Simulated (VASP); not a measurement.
# As2Se in VASP: further runs

Runs on As2Se. Level: PBE. Tasks: single point.

Program: VASP 6.6.1. These are calculated values, not measurements. Logs are shortened: lines on timing, memory, paths and dates and some standing lists are left out, and cuts for length are marked.

## 1. The cell of the first run

The cell holds a slab with vacuum, 3 atoms: a = 3.305 Å, b = 3.305 Å, c = 13.620 Å, α = 90.00°, β = 90.00°, γ = 120.00°.

The cell was generated, and may not be a known phase.

## 2. Single point, PBE

INCAR reads:

```
SYSTEM = As2Se
  ALGO = Normal
  EDIFF = 1E-6
  ENCUT = 500
  GGA = PE
  GGA_COMPAT = .FALSE.
  ISIF = 2
  ISMEAR = 0
  LASPH = .TRUE.
  LCHARG = .TRUE.
  LELF = .TRUE.
  LREAL = .FALSE.
  LVHAR = .TRUE.
  LWAVE = .FALSE.
  NBANDS = 15
  NELM = 120
  PREC = Accurate
  SIGMA = 0.2
```

KPOINTS reads:

```
k-points
0
G
  7 7 2
  0 0 0
```

POSCAR reads:

```
As2Se
1.0
    3.3046387621      0.0000000032      0.0000000000
   -1.6523193838      2.8619011167      0.0000000000
    0.0000000000      0.0000000000     13.6201789316
As Se
2 1
Direct
    0.0000000000      0.0000000000      0.6408993173
    0.0000000000      0.0000000000      0.3591006827
    0.6666666667      0.3333333333      0.5000000000
```

Potentials or basis: VASP PAW PBE potentials, release 64 (As, Se).

Launch:

```sh
$ cat potpaw_PBE.64/As/POTCAR potpaw_PBE.64/Se/POTCAR > POTCAR
$ mpirun -np 1 vasp_std > vasp.out
```

OUTCAR:

```text
SYSTEM = As2Se
   EDIFF = 1E-6
   ENCUT = 500
   GGA = PE
   ISIF = 2
   ISMEAR = 0
   LASPH = .TRUE.
   LREAL = .FALSE.
   NELM = 120
   PREC = Accurate

 ion  position               nearest neighbor table
   1  0.000  0.000  0.641-   3 2.71   3 2.71   3 2.71
   2  0.000  0.000  0.359-   3 2.71   3 2.71   3 2.71
   3  0.667  0.333  0.500-   1 2.71   2 2.71   1 2.71   2 2.71   1 2.71   2 2.71

  LATTYP: Found a hexagonal cell.
 ALAT       =     3.3046387621
 C/A-ratio  =     4.1215333693

  Lattice vectors:

 A1 = (   3.3046387621,   0.0000000032,   0.0000000000)
 A2 = (  -1.6523193838,   2.8619011167,   0.0000000000)
 A3 = (   0.0000000000,   0.0000000000,  13.6201789316)

Analysis of symmetry for initial positions (statically):
=====================================================================
 Subroutine PRICEL returns:
 Original cell was already a primitive cell.

 Routine SETGRP: Setting up the symmetry group for a
 hexagonal supercell.

 Subroutine GETGRP returns: Found 12 space group operations
 (whereof 12 operations were pure point group operations)
 out of a pool of 24 trial point group operations.

The static configuration has the point symmetry D_3h.

Analysis of symmetry for dynamics (positions and initial velocities):
=====================================================================
 Subroutine PRICEL returns:
 Original cell was already a primitive cell.

 Routine SETGRP: Setting up the symmetry group for a
 hexagonal supercell.

 Subroutine GETGRP returns: Found 12 space group operations
 (whereof 12 operations were pure point group operations)
 out of a pool of 24 trial point group operations.

The dynamic configuration has the point symmetry D_3h.

 Subroutine INISYM returns: Found 12 space group operations
 (whereof 12 operations are pure point group operations),
 and found     1 'primitive' translations

----------------------------------------------------------------------------------------

                                     Primitive cell

  volume of cell :     128.8135

  direct lattice vectors                    reciprocal lattice vectors
     3.304638762  0.000000003  0.000000000     0.302604935  0.174709041  0.000000000
    -1.652319384  2.861901117  0.000000000    -0.000000000  0.349418082  0.000000000
     0.000000000  0.000000000 13.620178932     0.000000000  0.000000000  0.073420475

  length of vectors
     3.304638762  3.304638762 13.620178932     0.349418082  0.349418082  0.073420475

  position of ions in fractional coordinates (direct lattice)
     0.000000000  0.000000000  0.640899317
     0.000000000  0.000000000  0.359100683
     0.666666667  0.333333333  0.500000000

  ion indices of the primitive-cell ions
   primitive index   ion index
                 1           1
                 2           2
                 3           3

----------------------------------------------------------------------------------------

 KPOINTS: k-points

Automatic generation of k-mesh.
 Grid dimensions read from file:
 generate k-points for:    7    7    2

 Generating k-lattice:

  Cartesian coordinates                     Fractional coordinates (reciprocal lattice)
     0.043229276  0.024958434  0.000000000     0.142857143  0.000000000  0.000000000
    -0.000000000  0.049916869  0.000000000     0.000000000  0.142857143  0.000000000
     0.000000000  0.000000000  0.036710237     0.000000000  0.000000000  0.500000000

  Length of vectors
     0.049916869  0.049916869  0.036710237

  Shift w.r.t. Gamma in fractional coordinates (k-lattice)
     0.000000000  0.000000000  0.000000000

 Subroutine IBZKPT returns following result:
 ===========================================

 Found     16 irreducible k-points:

 Following reciprocal coordinates:
            Coordinates               Weight
  0.000000  0.000000  0.000000      1.000000
  0.142857 -0.000000  0.000000      6.000000
  0.285714  0.000000  0.000000      6.000000
  0.428571  0.000000  0.000000      6.000000
  0.142857  0.142857  0.000000      6.000000
  0.285714  0.142857  0.000000     12.000000
[... 8 lines left out ...]
  0.428571  0.142857  0.500000      6.000000
  0.285714  0.285714  0.500000      6.000000
   k-points           NKPTS =     16   k-points in BZ     NKDIM =     16   number of bands    NBANDS=     15
   number of dos      NEDOS =    301   number of ions     NIONS =      3
   total plane-waves  NPLWV =  57600
   dimension x,y,z NGX =    24 NGY =   24 NGZ =  100
   dimension x,y,z NGXF=    48 NGYF=   48 NGZF=  200
   ions per type =               2   1
   NGX,Y,Z   is equivalent  to a cutoff of  12.07, 12.07, 12.21 a.u.
   NGXF,Y,Z  is equivalent  to a cutoff of  24.15, 24.15, 24.41 a.u.
 SYSTEM =  As2Se
   PREC   = accura    normal or accurate (medium, high low for compatibility)
   ISTART =      0    job   : 0-new  1-cont  2-samecut
   ICHARG =      2    charge: 1-file 2-atom 10-const
   ISPIN  =      1    spin polarized calculation?
   LNONCOLLINEAR =      F non collinear calculations
   LSORBIT =      F    spin-orbit coupling
   LASPH  =      T    aspherical Exc in radial PAW
   ENCUT  =  500.0 eV  36.75 Ry    6.06 a.u.   6.03  6.03 24.83*2*pi/ulx,y,z
   NELM   =    120;   NELMIN=  2; NELMDL= -5     # of ELM steps
   EDIFF  = 0.1E-05   stopping-criterion for ELM
   LREAL  =      F    real-space projection
   EDIFFG = 0.1E-04   stopping-criterion for IOM
   NSW    =      0    number of steps for IOM
   IBRION =     -1    ionic relax: 0-MD 1-quasi-New 2-CG
   NFREE  =      0    steps in history (QN), initial steepest desc. (CG)
   ISIF   =      2    stress and relaxation
   ISYM   =      2    0-nonsym 1-usesym 2-fastsym
   POTIM  = 0.5000    time-step for ionic-motion
   TEBEG  =    0.0;   TEEND  =   0.0 temperature during run
   PSTRESS=    0.0 pullay stress
   NELECT =      16.0000    total number of electrons
   NUPDOWN=      -1.0000    fix difference up-down
   EMIN   =  10.00;   EMAX   =-10.00  energy-range for DOS
   EFERMI =   0.00;   METHOD = LEGACY
   ISMEAR =     0;   SIGMA  =   0.20  broadening in eV -4-tet -1-fermi 0-gaus
   EFERMI_NEDOS =   21; number of points for ismear=-14 and -15
   IALGO  =     38    algorithm
   IMIX   =      4    mixing-type and parameters
     AMIX     =   0.40;   BMIX     =  1.00
     AMIX_MAG =   1.60;   BMIX_MAG =  1.00
  volume/ion in A,a.u.               =      42.94       289.76
  Fermi-wavevector in a.u.,A,eV,Ry     =   0.816822  1.543571  9.077793  0.667199
  Thomas-Fermi vector in A             =   1.927160
   LORBIT       =      0    0 simple, 1 ext, 2 COOP (PROOUT), +10 PAW based schemes
   GGA     = PE    functional components
   LHFCALC =     F    Hartree Fock is set to
   AEXX    =    0.0000 exact exchange contribution
   IVDW    =     0    specifies the selected vdW correction
   LEPSILON=     F    determine dielectric tensor
   LRPA    =     F    only Hartree local field effects (RPA)
 non-spin polarized calculation
 Gauss-broadening in eV      SIGMA  =   0.20
  energy-cutoff  :      500.00
  volume of cell :      128.81
 maximum number of plane-waves:      3304
   NGX = 13   NGY = 13   NGZ = 49

 number of electron      16.0000002 magnetization

 Free energy of the ion-electron system (eV)
  ---------------------------------------------------
  ext. energy  EPLUGINS =         0.00000000
  ---------------------------------------------------
  free energy    TOTEN  =       -11.20815605 eV

  energy without entropy =      -11.16759310  energy(sigma->0) =      -11.18787458

 E-fermi :   0.1412     XC(G=0):  -5.8894

 val. band max:        0.0634200819   @ k =   0.2857   0.2857   0.0000
 cond. band min:       0.5864508621   @ k =   0.2857   0.2857   0.0000
 fundamental gap:      0.5230307802
 Fermi energy:         0.1412148769

 k-point     1 :       0.0000    0.0000    0.0000
  band No.  band energies     occupation
      1     -15.8063      2.00000
      2     -12.1321      2.00000
      3      -9.4989      2.00000
      4      -3.8163      2.00000
      5      -0.1514      1.96147
      6      -0.1514      1.96147
      7       0.0465      1.49686
      8       3.1779      0.00000
      9       3.1779      0.00000
     10       3.3299      0.00000
     11       3.5635      0.00000
     12       3.5635      0.00000
     13       4.2470      0.00000
     14       5.9537      0.00000
     15       6.1387      0.00000

 k-point     2 :       0.1429   -0.0000    0.0000
  band No.  band energies     occupation
      1     -15.5084      2.00000
      2     -11.8213      2.00000
      3      -9.3521      2.00000
      4      -3.5972      2.00000
      5      -2.3299      2.00000
      6      -0.7043      2.00000
      7       0.8560      0.00000
      8       0.9225      0.00000
      9       2.4128      0.00000
     10       2.6742      0.00000
     11       3.7698      0.00000
     12       3.9948      0.00000
     13       4.7052      0.00000
     14       6.0229      0.00000
     15       6.9049      0.00000

 k-point     3 :       0.2857    0.0000    0.0000
  band No.  band energies     occupation
      1     -14.6715      2.00000
      2     -10.9435      2.00000
      3      -9.2288      2.00000
      4      -4.5327      2.00000
      5      -3.5789      2.00000
      6      -1.5945      2.00000
      7      -1.2809      2.00000
      8      -0.1596      1.96659
      9       1.8140      0.00000
     10       1.9318      0.00000
     11       3.3289      0.00000
     12       3.7075      0.00000
     13       5.1789      0.00000
     14       6.3833      0.00000
     15       6.4654      0.00000
[... 199 lines left out ...]
 k-point    15 :       0.4286    0.1429    0.5000
  band No.  band energies     occupation
      1     -13.2600      2.00000
      2     -10.0304      2.00000
      3      -9.4513      2.00000
      4      -5.3410      2.00000
      5      -5.0422      2.00000
      6      -3.4606      2.00000
      7      -1.6919      2.00000
      8      -1.0328      2.00000
      9       0.0336      1.55314
     10       2.0149      0.00000
     11       2.3610      0.00000
     12       3.1147      0.00000
     13       6.8150      0.00000
     14       7.4912      0.00000
     15       8.0670      0.00000

 k-point    16 :       0.2857    0.2857    0.5000
  band No.  band energies     occupation
      1     -13.1291      2.00000
      2      -9.9227      2.00000
      3      -9.3194      2.00000
      4      -5.2681      2.00000
      5      -4.9932      2.00000
      6      -4.0546      2.00000
      7      -2.1770      2.00000
      8      -1.0765      2.00000
      9       0.0633      1.41856
     10       0.5865      0.00164
     11       2.6156      0.00000
     12       3.8468      0.00000
     13       7.2394      0.00000
     14       8.2555      0.00000
     15       8.6145      0.00000

------------------------ aborting loop because EDIFF is reached ----------------------------------------

  FORCE on cell =-STRESS in cart. coord.  units (eV):
  Direction    XX          YY          ZZ          XY          YZ          ZX
  --------------------------------------------------------------------------------------
  -------------------------------------------------------------------------------------
  Total        0.1546737      0.1546737      0.0576952      0.0000000     -0.0000000      0.0000000
  in kB        1.9238256      1.9238256      0.7176106      0.0000000     -0.0000000      0.0000000
  external PRESSURE =       1.5217539 kB  Pullay stress =       0.0000000 kB

 VOLUME and BASIS-vectors are now :
 -----------------------------------------------------------------------------
  energy-cutoff  :      500.00
  volume of cell :      128.81
      direct lattice vectors                 reciprocal lattice vectors
     3.304638762  0.000000003  0.000000000     0.302604935  0.174709041  0.000000000
    -1.652319384  2.861901117  0.000000000    -0.000000000  0.349418082  0.000000000
     0.000000000  0.000000000 13.620178932     0.000000000  0.000000000  0.073420475

 POSITION                                       TOTAL-FORCE (eV/Angst)
 -----------------------------------------------------------------------------------
      0.00000      0.00000      8.72916        -0.000000      0.000000      0.015515
      0.00000      0.00000      4.89102        -0.000000      0.000000     -0.015515
      1.65232      0.95397      6.81009         0.000000     -0.000000     -0.000000
 -----------------------------------------------------------------------------------
    total drift:                               -0.000000      0.000000      0.000000

  FREE ENERGIE OF THE ION-ELECTRON SYSTEM (eV)
  ---------------------------------------------------
  free  energy   TOTEN  =       -11.2081560535 eV

  energy  without entropy=      -11.1675931041  energy(sigma->0) =      -11.18787458
```

It took 53 s on 1 thread of Intel Xeon 8481C, shared host; peak memory 0.24 GiB.

What came out:

| Property | Result |
| --- | --- |
| Free energy | -11.2082 eV |
| Largest force | 0.016 eV/Å |
| Band gap on the k mesh | zero (bands 8 and 9 overlap by 3.20 eV) |

Forces on the atoms (eV/Å):
```
As   0.000  0.000  0.016
As   0.000  0.000 -0.016
Se   0.000  0.000  0.000
```

Caveat: there is no dipole correction, which matters where the two faces differ.

## 3. Single point, PBE

This run uses another cell than the first one.

INCAR reads:

```
PREC = Accurate ; ENCUT = 500
EDIFF = 1E-6 ; ISMEAR = 0
SIGMA = 0.2 ; LREAL = F
LASPH = T ; NELM = 120
ALGO = Normal ; ISIF = 2
LWAVE = F ; LCHARG = F
GGA = PE ; NBANDS = 15
GGA_COMPAT = F
```

KPOINTS reads:

```
regular mesh
0
Gamma
  8 8 2
```

POSCAR reads:

```
As2Se
1.0
    3.2984842838      0.0000000033      0.0000000000
   -1.6492421448      2.8565711821      0.0000000000
    0.0000000000      0.0000000000     14.4871641319
As Se
2 1
Direct
    0.3333333333      0.6666666667      0.8666795299
    0.3333333333      0.6666666667      0.1333204701
    0.0000000000      0.0000000000      0.0000000000
```

Potentials or basis: VASP PAW PBE potentials, release 64 (As, Se).

Launch:

```sh
$ cat potpaw_PBE.64/As/POTCAR potpaw_PBE.64/Se/POTCAR > POTCAR
$ mpirun -np 1 vasp_std > vasp.out
```

Wall time 29 s (1 thread of Intel Xeon 8481C, shared host); peak memory 0.25 GiB.

The run converged. Its results:

```
Free energy            : -11.1473 eV
Largest force          : 0.018 eV/Å
Band gap on the k mesh : zero (bands 8 and 9 overlap by 3.53 eV)
```

Forces on the atoms (eV/Å):
```
As   0.000  0.000 -0.018
As   0.000  0.000  0.018
Se   0.000  0.000  0.000
```

Levels at points of the mesh, in eV from the Fermi level:
```tsv
k point	band 4	band 5	band 6	band 7	band 8	band 9	band 10	band 11	band 12	band 13
(0.00, 0.00, 0.00)	-4.11	-0.34	-0.34	-0.23	2.94	2.94	3.03	3.33	3.33	4.05
(0.50, 0.00, 0.00)	-5.76	-5.31	-2.51	-2.41	-0.84	0.95	1.31	1.71	3.14	5.51
(0.00, 0.00, 0.50)	-4.11	-0.34	-0.34	-0.23	2.94	2.94	2.95	3.33	3.33	4.59
(0.50, 0.00, 0.50)	-5.76	-5.31	-2.51	-2.41	-0.84	0.95	1.31	1.71	3.14	5.51
```

Caveat: there is no dipole correction, which matters where the two faces differ.

The gap in the log of VASP goes by the Fermi energy; the results here count the filled bands.